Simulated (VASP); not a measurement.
# Si3Br (Fm-3m) in VASP: a series of runs

The runs below take Si3Br through single point, with PBE.

Everything below comes from runs of VASP 6.6.1. Logs are shortened: lines on timing, memory, paths and dates and some standing lists are left out, and cuts for length are marked.

### Step 1. The cell of the first run

Symmetry: Fm-3m, No. 225, cubic system. Conventional cell: a = 6.582 Å, b = 6.582 Å, c = 6.582 Å, α = 90.00°, β = 90.00°, γ = 90.00°. Si (site symmetry -43m) has 10 Si at 2.85 to 3.29 Å and 4 Br at 2.85 Å within 3.8 Å. Si (site symmetry m-3m) has 8 Si at 2.85 Å and 6 Br at 3.29 Å within 3.8 Å. Within 3.8 Å of Br (site symmetry m-3m) lie 14 Si at 2.85 to 3.29 Å.

The cell was generated, and may not be a known phase.

### Step 2. Single point, PBE

Input file INCAR:

```
SYSTEM = Si3Br
  ALGO = Normal
  EDIFF = 1E-6
  ENCUT = 500
  GGA = PE
  GGA_COMPAT = .FALSE.
  ISIF = 2
  ISMEAR = 0
  LASPH = .TRUE.
  LCHARG = .FALSE.
  LREAL = .FALSE.
  LWAVE = .FALSE.
  NBANDS = 18
  NELM = 120
  PREC = Accurate
  SIGMA = 0.2
```

Input file KPOINTS:

```
k-points
0
G
  5 5 5
  0 0 0
```

Input file POSCAR:

```
Si3Br
1.0
    0.0000000000      3.2908146603      3.2908146603
    3.2908146603      0.0000000000      3.2908146603
    3.2908146603      3.2908146603      0.0000000000
Si Br
3 1
Direct
    0.7500000000      0.7500000000      0.7500000000
    0.2500000000      0.2500000000      0.2500000000
    0.0000000000      0.0000000000      0.0000000000
    0.5000000000      0.5000000000      0.5000000000
```

Potentials or basis: VASP PAW PBE potentials, release 64 (Si, Br).

Started as:

```
> cat potpaw_PBE.64/Si/POTCAR potpaw_PBE.64/Br/POTCAR > POTCAR
> mpirun -np 1 vasp_std > vasp.out
```

OUTCAR:

```text
SYSTEM = Si3Br
   EDIFF = 1E-6
   ENCUT = 500
   GGA = PE
   ISIF = 2
   ISMEAR = 0
   LASPH = .TRUE.
   LREAL = .FALSE.
   NELM = 120
   PREC = Accurate

 ion  position               nearest neighbor table
   1  0.750  0.750  0.750-   4 2.85   4 2.85   4 2.85   3 2.85   3 2.85   3 2.85   4 2.85   3 2.85

   2  0.250  0.250  0.250-   3 2.85   3 2.85   3 2.85   4 2.85   4 2.85   4 2.85   4 2.85   3 2.85

   3  0.000  0.000  0.000-   1 2.85   1 2.85   1 2.85   2 2.85   2 2.85   2 2.85   2 2.85   1 2.85

   4  0.500  0.500  0.500-   2 2.85   2 2.85   2 2.85   1 2.85   1 2.85   1 2.85   2 2.85   1 2.85

  LATTYP: Found a face centered cubic cell.
 ALAT       =     6.5816293206

  Lattice vectors:

 A1 = (   0.0000000000,   3.2908146603,   3.2908146603)
 A2 = (   3.2908146603,   0.0000000000,   3.2908146603)
 A3 = (   3.2908146603,   3.2908146603,   0.0000000000)

Analysis of symmetry for initial positions (statically):
=====================================================================
 Subroutine PRICEL returns:
 Original cell was already a primitive cell.

 Routine SETGRP: Setting up the symmetry group for a
 face centered cubic supercell.

 Subroutine GETGRP returns: Found 48 space group operations
 (whereof 48 operations were pure point group operations)
 out of a pool of 48 trial point group operations.

The static configuration has the point symmetry O_h .

Analysis of symmetry for dynamics (positions and initial velocities):
=====================================================================
 Subroutine PRICEL returns:
 Original cell was already a primitive cell.

 Routine SETGRP: Setting up the symmetry group for a
 face centered cubic supercell.

 Subroutine GETGRP returns: Found 48 space group operations
 (whereof 48 operations were pure point group operations)
 out of a pool of 48 trial point group operations.

The dynamic configuration has the point symmetry O_h .

 Subroutine INISYM returns: Found 48 space group operations
 (whereof 48 operations are pure point group operations),
 and found     1 'primitive' translations

----------------------------------------------------------------------------------------

                                     Primitive cell

  volume of cell :      71.2755

  direct lattice vectors                    reciprocal lattice vectors
     0.000000000  3.290814660  3.290814660    -0.151938061  0.151938061  0.151938061
     3.290814660  0.000000000  3.290814660     0.151938061 -0.151938061  0.151938061
     3.290814660  3.290814660  0.000000000     0.151938061  0.151938061 -0.151938061

  length of vectors
     4.653914724  4.653914724  4.653914724     0.263164442  0.263164442  0.263164442

  position of ions in fractional coordinates (direct lattice)
     0.750000000  0.750000000  0.750000000
     0.250000000  0.250000000  0.250000000
     0.000000000  0.000000000  0.000000000
     0.500000000  0.500000000  0.500000000

  ion indices of the primitive-cell ions
   primitive index   ion index
                 1           1
                 2           2
                 3           3
                 4           4

----------------------------------------------------------------------------------------

 KPOINTS: k-points

Automatic generation of k-mesh.
 Grid dimensions read from file:
 generate k-points for:    5    5    5

 Generating k-lattice:

  Cartesian coordinates                     Fractional coordinates (reciprocal lattice)
    -0.030387612  0.030387612  0.030387612     0.200000000  0.000000000  0.000000000
     0.030387612 -0.030387612  0.030387612     0.000000000  0.200000000  0.000000000
     0.030387612  0.030387612 -0.030387612     0.000000000  0.000000000  0.200000000

  Length of vectors
     0.052632888  0.052632888  0.052632888

  Shift w.r.t. Gamma in fractional coordinates (k-lattice)
     0.000000000  0.000000000  0.000000000

 Subroutine IBZKPT returns following result:
 ===========================================

 Found     10 irreducible k-points:

 Following reciprocal coordinates:
            Coordinates               Weight
  0.000000  0.000000  0.000000      1.000000
  0.200000  0.000000  0.000000      8.000000
  0.400000  0.000000  0.000000      8.000000
  0.200000  0.200000  0.000000      6.000000
  0.400000  0.200000  0.000000     24.000000
 -0.400000  0.200000  0.000000     24.000000
 -0.200000  0.200000  0.000000     12.000000
  0.400000  0.400000  0.000000      6.000000
 -0.400000  0.400000  0.000000     12.000000
 -0.400000  0.400000  0.200000     24.000000
   k-points           NKPTS =     10   k-points in BZ     NKDIM =     10   number of bands    NBANDS=     18
   number of dos      NEDOS =    301   number of ions     NIONS =      4
   total plane-waves  NPLWV =  46656
   dimension x,y,z NGX =    36 NGY =   36 NGZ =   36
   dimension x,y,z NGXF=    72 NGYF=   72 NGZF=   72
   ions per type =               3   1
   NGX,Y,Z   is equivalent  to a cutoff of  12.86, 12.86, 12.86 a.u.
   NGXF,Y,Z  is equivalent  to a cutoff of  25.72, 25.72, 25.72 a.u.
 SYSTEM =  Si3Br
   PREC   = accura    normal or accurate (medium, high low for compatibility)
   ISTART =      0    job   : 0-new  1-cont  2-samecut
   ICHARG =      2    charge: 1-file 2-atom 10-const
   ISPIN  =      1    spin polarized calculation?
   LNONCOLLINEAR =      F non collinear calculations
   LSORBIT =      F    spin-orbit coupling
   LASPH  =      T    aspherical Exc in radial PAW
   ENCUT  =  500.0 eV  36.75 Ry    6.06 a.u.   8.49  8.49  8.49*2*pi/ulx,y,z
   NELM   =    120;   NELMIN=  2; NELMDL= -5     # of ELM steps
   EDIFF  = 0.1E-05   stopping-criterion for ELM
   LREAL  =      F    real-space projection
   EDIFFG = 0.1E-04   stopping-criterion for IOM
   NSW    =      0    number of steps for IOM
   IBRION =     -1    ionic relax: 0-MD 1-quasi-New 2-CG
   NFREE  =      0    steps in history (QN), initial steepest desc. (CG)
   ISIF   =      2    stress and relaxation
   ISYM   =      2    0-nonsym 1-usesym 2-fastsym
   POTIM  = 0.5000    time-step for ionic-motion
   TEBEG  =    0.0;   TEEND  =   0.0 temperature during run
   PSTRESS=    0.0 pullay stress
   NELECT =      19.0000    total number of electrons
   NUPDOWN=      -1.0000    fix difference up-down
   EMIN   =  10.00;   EMAX   =-10.00  energy-range for DOS
   EFERMI =   0.00;   METHOD = LEGACY
   ISMEAR =     0;   SIGMA  =   0.20  broadening in eV -4-tet -1-fermi 0-gaus
   EFERMI_NEDOS =   21; number of points for ismear=-14 and -15
   IALGO  =     38    algorithm
   IMIX   =      4    mixing-type and parameters
     AMIX     =   0.40;   BMIX     =  1.00
     AMIX_MAG =   1.60;   BMIX_MAG =  1.00
  volume/ion in A,a.u.               =      17.82       120.25
  Fermi-wavevector in a.u.,A,eV,Ry     =   1.053609  1.991031 15.103704  1.110091
  Thomas-Fermi vector in A             =   2.188737
   LORBIT       =      0    0 simple, 1 ext, 2 COOP (PROOUT), +10 PAW based schemes
   GGA     = PE    functional components
   LHFCALC =     F    Hartree Fock is set to
   AEXX    =    0.0000 exact exchange contribution
   IVDW    =     0    specifies the selected vdW correction
   LEPSILON=     F    determine dielectric tensor
   LRPA    =     F    only Hartree local field effects (RPA)
 non-spin polarized calculation
 Gauss-broadening in eV      SIGMA  =   0.20
  energy-cutoff  :      500.00
  volume of cell :       71.28
 maximum number of plane-waves:      1832
 NGX is ok and might be reduce to    36
   NGX = 17   NGY = 17   NGZ = 17

 number of electron      18.9999999 magnetization

 Free energy of the ion-electron system (eV)
  ---------------------------------------------------
  ext. energy  EPLUGINS =         0.00000000
  ---------------------------------------------------
  free energy    TOTEN  =       -14.85784476 eV

  energy without entropy =      -14.80944737  energy(sigma->0) =      -14.83364607

 E-fermi :   7.4887     XC(G=0): -10.5753

 val. band max:        7.4638091838   @ k =   0.2000   0.2000   0.0000
 cond. band min:       7.5235456307   @ k =   0.2000   0.0000   0.0000
 fundamental gap:      0.0597364470
 Fermi energy:         7.4887361646

 k-point     1 :       0.0000    0.0000    0.0000
  band No.  band energies     occupation
      1      -9.4760      2.00000
      2      -2.0354      2.00000
      3       2.4549      2.00000
      4       2.4549      2.00000
      5       2.4549      2.00000
      6       3.1907      2.00000
[... 10 lines left out ...]
     17      14.5788      0.00000
     18      14.5788      0.00000

 k-point     2 :       0.2000    0.0000    0.0000
  band No.  band energies     occupation
      1      -9.3438      2.00000
      2      -2.3342      2.00000
      3       1.3678      2.00000
      4       2.2427      2.00000
      5       2.2427      2.00000
      6       3.5346      2.00000
[... 10 lines left out ...]
     17      13.9446      0.00000
     18      13.9446      0.00000

 k-point     3 :       0.4000    0.0000    0.0000
  band No.  band energies     occupation
      1      -9.1063      2.00000
      2      -2.8167      2.00000
      3       0.1869      2.00000
      4       2.0110      2.00000
      5       2.0110      2.00000
      6       2.9891      2.00000
[... 10 lines left out ...]
     17      15.4732      0.00000
     18      15.4732      0.00000

 k-point     4 :       0.2000    0.2000    0.0000
  band No.  band energies     occupation
      1      -9.3015      2.00000
      2      -2.3393      2.00000
      3       1.6726      2.00000
      4       1.6726      2.00000
      5       1.9897      2.00000
      6       2.5173      2.00000
[... 81 lines left out ...]
      4       0.8880      2.00000
      5       0.8880      2.00000
      6       1.0366      2.00000
[... 10 lines left out ...]
     17      12.7284      0.00000
     18      15.4131      0.00000

 k-point     9 :      -0.4000    0.4000    0.0000
  band No.  band energies     occupation
      1      -8.9452      2.00000
      2      -2.0482      2.00000
      3      -1.3222      2.00000
      4       0.4256      2.00000
      5       0.9805      2.00000
      6       3.0929      2.00000
[... 10 lines left out ...]
     17      15.3122      0.00000
     18      15.3269      0.00000

 k-point    10 :      -0.4000    0.4000    0.2000
  band No.  band energies     occupation
      1      -8.9726      2.00000
      2      -2.1685      2.00000
      3      -1.0282      2.00000
      4      -0.3245      2.00000
      5       2.7588      2.00000
      6       3.7000      2.00000
[... 10 lines left out ...]
     17      15.4850      0.00000
     18      15.7657      0.00000

------------------------ aborting loop because EDIFF is reached ----------------------------------------

  FORCE on cell =-STRESS in cart. coord.  units (eV):
  Direction    XX          YY          ZZ          XY          YZ          ZX
  --------------------------------------------------------------------------------------
  -------------------------------------------------------------------------------------
  Total        0.3029799      0.3029799      0.3029799      0.0000000      0.0000000      0.0000000
  in kB        6.8105800      6.8105800      6.8105800      0.0000000      0.0000000      0.0000000
  external PRESSURE =       6.8105800 kB  Pullay stress =       0.0000000 kB

 VOLUME and BASIS-vectors are now :
 -----------------------------------------------------------------------------
  energy-cutoff  :      500.00
  volume of cell :       71.28
      direct lattice vectors                 reciprocal lattice vectors
     0.000000000  3.290814660  3.290814660    -0.151938061  0.151938061  0.151938061
     3.290814660  0.000000000  3.290814660     0.151938061 -0.151938061  0.151938061
     3.290814660  3.290814660  0.000000000     0.151938061  0.151938061 -0.151938061

 POSITION                                       TOTAL-FORCE (eV/Angst)
 -----------------------------------------------------------------------------------
      4.93622      4.93622      4.93622        -0.000000     -0.000000     -0.000000
      1.64541      1.64541      1.64541         0.000000      0.000000      0.000000
      0.00000      0.00000      0.00000        -0.000000      0.000000     -0.000000
      3.29081      3.29081      3.29081        -0.000000      0.000000     -0.000000
 -----------------------------------------------------------------------------------
    total drift:                                0.000000      0.000000      0.000000

  FREE ENERGIE OF THE ION-ELECTRON SYSTEM (eV)
  ---------------------------------------------------
  free  energy   TOTEN  =       -14.8578447635 eV

  energy  without entropy=      -14.8094473681  energy(sigma->0) =      -14.83364607
```

Wall time 11 s (1 thread of Intel Xeon 8481C, shared host); peak memory 0.2 GiB.

What came out:

```yaml
Free_energy: -14.8578 eV
Pressure: 0.7 GPa
Band_gap_on_the_k_mesh: zero (an odd number of electrons rules out a gap without spin polarisation)
```

Levels at points of the mesh, in eV from the Fermi level:
| k point | band 7 | band 8 | band 9 | band 10 | band 11 | band 12 |
| --- | --- | --- | --- | --- | --- | --- |
| (0.00, 0.00, 0.00) | -2.14 | -2.14 | -2.14 | -1.62 | -0.87 | -0.87 |

Caveat: an odd number of electrons without spin polarisation forces a metal; a magnetic or distorted state may lie lower.

### Step 3. Single point, PBE

This run uses another cell than the first one, of 18.09 Å³/atom.

Input file INCAR:

```
SYSTEM = Si3Br
ALGO = Normal ; EDIFF = 1E-6
ENCUT = 500 ; GGA = PE
GGA_COMPAT = .False. ; ISIF = 2
ISMEAR = 0 ; LASPH = .True.
LCHARG = .False. ; LREAL = .False.
LWAVE = .False. ; NBANDS = 18
NELM = 120 ; PREC = Accurate
SIGMA = 0.2
```

Input file KPOINTS:

```
k-points
0
Gamma
  5 5 5
  0 0 0
```

Input file POSCAR:

```
Si3Br
1.0
    0.0000000000      3.3074934782      3.3074934782
    3.3074934782      0.0000000000      3.3074934782
    3.3074934782      3.3074934782      0.0000000000
Si Br
3 1
Direct
    0.2500000000      0.2500000000      0.2500000000
    0.7500000000      0.7500000000      0.7500000000
    0.5000000000      0.5000000000      0.5000000000
    0.0000000000      0.0000000000      0.0000000000
```

Potentials or basis: VASP PAW PBE potentials, release 64 (Si, Br).

Started as:

```
> cat potpaw_PBE.64/Si/POTCAR potpaw_PBE.64/Br/POTCAR > POTCAR
> mpirun -np 1 vasp_std > vasp.out
```

OUTCAR:

```text
SYSTEM = Si3Br
   EDIFF = 1E-6
   ENCUT = 500
   GGA = PE
   ISIF = 2
   ISMEAR = 0
   LASPH = .True.
   LREAL = .False.
   NELM = 120
   PREC = Accurate

 ion  position               nearest neighbor table
   1  0.250  0.250  0.250-   3 2.86   4 2.86   4 2.86   4 2.86   4 2.86   3 2.86   3 2.86   3 2.86

   2  0.750  0.750  0.750-   3 2.86   4 2.86   3 2.86   3 2.86   3 2.86   4 2.86   4 2.86   4 2.86

   3  0.500  0.500  0.500-   1 2.86   2 2.86   1 2.86   1 2.86   1 2.86   2 2.86   2 2.86   2 2.86

   4  0.000  0.000  0.000-   1 2.86   2 2.86   2 2.86   2 2.86   2 2.86   1 2.86   1 2.86   1 2.86

  LATTYP: Found a face centered cubic cell.
 ALAT       =     6.6149869564

  Lattice vectors:

 A1 = (   0.0000000000,   3.3074934782,   3.3074934782)
 A2 = (   3.3074934782,   0.0000000000,   3.3074934782)
 A3 = (   3.3074934782,   3.3074934782,   0.0000000000)

Analysis of symmetry for initial positions (statically):
=====================================================================
 Subroutine PRICEL returns:
[... 160 lines left out ...]

 E-fermi :   7.3043     XC(G=0): -10.5118

 val. band max:        7.2831942360   @ k =   0.2000   0.2000   0.0000
 cond. band min:       7.3208638714   @ k =   0.2000   0.0000   0.0000
 fundamental gap:      0.0376696354
 Fermi energy:         7.3042524941

 k-point     1 :       0.0000    0.0000    0.0000
  band No.  band energies     occupation
      1      -9.5623      2.00000
      2      -2.1824      2.00000
      3       2.3481      2.00000
      4       2.3481      2.00000
      5       2.3481      2.00000
      6       2.9693      2.00000
[... 187 lines left out ...]
      5       2.6245      2.00000
      6       3.5408      2.00000
[... 10 lines left out ...]
     17      15.2679      0.00000
     18      15.5452      0.00000

------------------------ aborting loop because EDIFF is reached ----------------------------------------

  FORCE on cell =-STRESS in cart. coord.  units (eV):
  Direction    XX          YY          ZZ          XY          YZ          ZX
  --------------------------------------------------------------------------------------
  -------------------------------------------------------------------------------------
  Total       -0.1358959     -0.1358959     -0.1358959      0.0000000      0.0000000     -0.0000000
  in kB       -3.0087759     -3.0087759     -3.0087759      0.0000000      0.0000000     -0.0000000
  external PRESSURE =      -3.0087759 kB  Pullay stress =       0.0000000 kB

 VOLUME and BASIS-vectors are now :
 -----------------------------------------------------------------------------
  energy-cutoff  :      500.00
  volume of cell :       72.36
      direct lattice vectors                 reciprocal lattice vectors
     0.000000000  3.307493478  3.307493478    -0.151171878  0.151171878  0.151171878
     3.307493478  0.000000000  3.307493478     0.151171878 -0.151171878  0.151171878
     3.307493478  3.307493478  0.000000000     0.151171878  0.151171878 -0.151171878

 POSITION                                       TOTAL-FORCE (eV/Angst)
 -----------------------------------------------------------------------------------
      1.65375      1.65375      1.65375        -0.000000     -0.000000     -0.000000
      4.96124      4.96124      4.96124         0.000000      0.000000      0.000000
      3.30749      3.30749      3.30749        -0.000000      0.000000     -0.000000
      0.00000      0.00000      0.00000        -0.000000      0.000000     -0.000000
 -----------------------------------------------------------------------------------
    total drift:                               -0.000000      0.000000      0.000000

  FREE ENERGIE OF THE ION-ELECTRON SYSTEM (eV)
  ---------------------------------------------------
  free  energy   TOTEN  =       -14.8592847554 eV

  energy  without entropy=      -14.8099681009  energy(sigma->0) =      -14.83462643
```

OSZICAR:

```text
N       E                     dE             d eps       ncg     rms          rms(c)
DAV:   1     0.438536378054E+02    0.43854E+02   -0.71861E+03   360   0.845E+02
DAV:   2    -0.120318846875E+02   -0.55886E+02   -0.52095E+02   480   0.130E+02
DAV:   3    -0.149348881139E+02   -0.29030E+01   -0.28711E+01   420   0.272E+01
DAV:   4    -0.149535145250E+02   -0.18626E-01   -0.18619E-01   430   0.284E+00
DAV:   5    -0.149536481914E+02   -0.13367E-03   -0.13366E-03   404   0.228E-01    0.103E+01
DAV:   6    -0.148670250688E+02    0.86623E-01   -0.15208E-01   390   0.174E+00    0.630E+00
DAV:   7    -0.148611597244E+02    0.58653E-02   -0.61919E-02   430   0.108E+00    0.136E+00
DAV:   8    -0.148592871256E+02    0.18726E-02   -0.84935E-03   380   0.421E-01    0.182E-01
DAV:   9    -0.148592792266E+02    0.78991E-05   -0.56898E-04   382   0.137E-01    0.773E-02
DAV:  10    -0.148592835667E+02   -0.43401E-05   -0.30187E-05   442   0.288E-02    0.437E-02
DAV:  11    -0.148592851431E+02   -0.15764E-05   -0.89473E-06   392   0.156E-02    0.258E-02
DAV:  12    -0.148592847554E+02    0.38769E-06   -0.70667E-07   210   0.534E-03
   1 F= -.14859285E+02 E0= -.14834626E+02  d E =-.493167E-01
```

It took 12 s on 1 thread of Intel Xeon 8481C, shared host; peak memory 0.2 GiB.

Results:

- Free energy: -14.8593 eV
- Pressure: -0.3 GPa
- Band gap on the k mesh: zero (an odd number of electrons rules out a gap without spin polarisation)

Caveat: an odd number of electrons without spin polarisation forces a metal; a magnetic or distorted state may lie lower.

The gap in the log of VASP goes by the Fermi energy; the results here count the filled bands.